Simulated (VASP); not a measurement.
Wanted: the native input for a VASP 6.6.1 run.

* Task: single point
* Functional: HSE06
* Potentials or basis: VASP PAW PBE potentials, release 64 (Ge_d)
* Cutoff: 520 eV
* k mesh: 4 × 4 × 4
* Occupations: fermi-dirac, width 0.05 eV
* Spin: no spin polarisation
* Dipole correction: no
* Grid for exact exchange (PRECFOCK): Normal
* Further INCAR settings: ALGO = Normal; EDIFF = 1e-07; NBANDS = 21
* Share of exact exchange: 0.25
* Screening parameter: 0.2079 1/Å

Ge:

```
Ge
1.0
     0.00000    2.79068    2.79068
     2.79068    0.00000    2.79068
     2.79068    2.79068    0.00000
Ge
2
Direct
  0.75000 0.75000 0.75000
  0.50000 0.50000 0.50000
```

The input as run:

POSCAR

```
Ge
1.0
    0.0000000000      2.7906767997      2.7906767997
    2.7906767997      0.0000000000      2.7906767997
    2.7906767997      2.7906767997      0.0000000000
Ge
2
Direct
    0.7500000000      0.7500000000      0.7500000000
    0.5000000000      0.5000000000      0.5000000000
```

INCAR.step1

```
SYSTEM = Ge
  ALGO = Normal
  EDIFF = 1E-5
  ENCUT = 520
  GGA = PE
  ISIF = 2
  ISMEAR = -1
  LASPH = .TRUE.
  LREAL = .FALSE.
  LWAVE = .TRUE.
  NBANDS = 21
  NELM = 60
  PREC = Accurate
  SIGMA = 0.05
```

INCAR.step2

```
SYSTEM = Ge
  ALGO = Normal
  EDIFF = 1E-7
  ENCUT = 520
  GGA = PE
  HFSCREEN = 0.2079
  ISIF = 2
  ISMEAR = -1
  ISTART = 1
  LASPH = .TRUE.
  LCHARG = .TRUE.
  LELF = .TRUE.
  LHFCALC = .TRUE.
  LREAL = .FALSE.
  LVHAR = .TRUE.
  LWAVE = .FALSE.
  NBANDS = 21
  NELM = 60
  PREC = Accurate
  PRECFOCK = Normal
  SIGMA = 0.05
```

KPOINTS

```
k-points
0
G
  4 4 4
  0 0 0
```

Potentials or basis: VASP PAW PBE potentials, release 64 (Ge_d).

The run is started by

```console
$ cat potpaw_PBE.64/Ge_d/POTCAR > POTCAR
$ cp INCAR.step1 INCAR
$ mpirun -np 1 vasp_std > vasp.out
$ cp INCAR.step2 INCAR
$ mpirun -np 1 vasp_std > vasp.out
```

It gave:

* Pressure: 4.7 GPa
* Band gap on the k mesh: 1.03 eV (least direct gap 1.40 eV)

Caveat: the k points lie up to 0.49 Å⁻¹ apart; the PAW data sets were made with another functional, which shifts forces and pressure a little.

It took 13 min on 1 thread of Intel(R) Xeon(R) Platinum 8559C (Emerald Rapids), on a shared host, peak memory 0.27 GiB.
